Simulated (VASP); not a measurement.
Here is a VASP 6.6.1 calculation.

Contents of POSCAR:

```
Ba
1.0
    0.0000000000      2.5847582874      2.5847582874
    2.5847582874      0.0000000000      2.5847582874
    2.5847582874      2.5847582874      0.0000000000
Ba
1
Direct
    0.0000000000      0.0000000000      0.0000000000
```

The input INCAR.step1:

```
  ALGO = Normal
  EDIFF = 1E-4
  ENCUT = 520
  GGA = PE
  ISMEAR = -1
  LASPH = True
  LCHARG = False
  LREAL = False
  LWAVE = True
  NBANDS = 11
  NELM = 100
  PREC = Accurate
  SIGMA = 0.1
```

Contents of INCAR.step2:

```
  ALGO = Normal
  EDIFF = 1E-7
  ENCUT = 520
  ISIF = 2
  ISMEAR = -1
  ISTART = 1
  LASPH = True
  LCHARG = False
  LMIXTAU = True
  LREAL = False
  LWAVE = False
  METAGGA = R2SCAN
  NBANDS = 11
  NELM = 100
  PREC = Accurate
  SIGMA = 0.1
```

The input KPOINTS:

```
k-points
0
Gamma
  7 7 7
```

Potentials or basis: VASP PAW PBE potentials, release 64 (Ba_sv).

Run with:

```sh
$ cat potpaw_PBE.64/Ba_sv/POTCAR > POTCAR
$ cp INCAR.step1 INCAR
$ mpirun -np 1 vasp_std > vasp.out
$ cp INCAR.step2 INCAR
$ mpirun -np 1 vasp_std > vasp.out
```

**Question.** Estimate the band gap on the k mesh.

**Answer.** Zero (bands 5 and 6 overlap by 1.25 eV).

**Question.** What does it give for the pressure?

**Answer.** 11.4 GPa.

Caveat: the cell stands under pressure; the PAW data sets were made with another functional, which shifts forces and pressure a little; spin-orbit coupling is left out, which moves the levels of the heavy elements.

Time and hardware: the r2SCAN single point behind this needed 42 s of wall time on one MPI rank of Intel Xeon Platinum 8259CL (Skylake/Cascade Lake). The host was shared with other jobs.
